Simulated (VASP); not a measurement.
Input of a VASP 6.6.1 run:

File INCAR:

```
PREC     = Accurate       # precision mode
ENCUT    = 520            # plane-wave cutoff, eV
EDIFF    = 1E-6           # SCF threshold, eV
ISMEAR   = 0              # smearing method
SIGMA    = 0.1            # smearing width, eV
LREAL    = F              # projectors in reciprocal space
LASPH    = T              # aspherical terms in the spheres
NELM     = 120            # most SCF steps
ALGO     = Normal         # electronic algorithm
ISIF     = 2              # what is computed and relaxed
LWAVE    = F              # write WAVECAR
LCHARG   = F              # write CHGCAR
LDIPOL   = T            
IDIPOL   = 3            
DIPOL    = 0.5 0.5 0.395
GGA      = PE             # functional
IVDW     = 12             # dispersion correction
NBANDS   = 36             # bands
GGA_COMPAT= F            
NELMDL   = -8
```

File KPOINTS:

```
Automatic mesh
0
Gamma
  12 12 1
```

Contents of POSCAR:

```
Ta2N
1.0
    3.0708588097      0.0000000000      0.0000000000
   -1.5354294049      2.6594417407      0.0000000000
    0.0000000000      0.0000000000     22.2140388663
Ta N
4 2
Direct
    0.3333333333      0.6666666667      0.3086795460
    0.6666666667      0.3333333333      0.2025745983
    0.0000000000      1.3333333333      0.5880983168
    0.3333333333      1.0000000000      0.4819933690
    0.0000000000      0.0000000000      0.2556270722
   -0.3333333333      0.6666666667      0.5350458429
```

Potentials or basis: VASP PAW PBE potentials, release 64 (Ta_pv, N).

Launch:

```console
$ cat potpaw_PBE.64/Ta_pv/POTCAR potpaw_PBE.64/N/POTCAR > POTCAR
$ mpirun -np 1 vasp_std > vasp.out
```

(1) Estimate the band gap on the k mesh.

(2) Estimate the dispersion energy per atom.

(3) What does it give for the largest force?

Answers

(1) zero (bands 27 and 28 overlap by 1.75 eV).

(2) -0.347 eV.

(3) 1.311 eV/Å.

Caveat: the cell differs from its parent crystal (layers slid over each other); spin-orbit coupling is left out, which moves the levels of the heavy elements.

The PBE+D3(BJ) single point behind this (6 atoms in its input) took 23 min (wall time) on one MPI rank of virtual AMD Turin. The host was shared with other jobs.
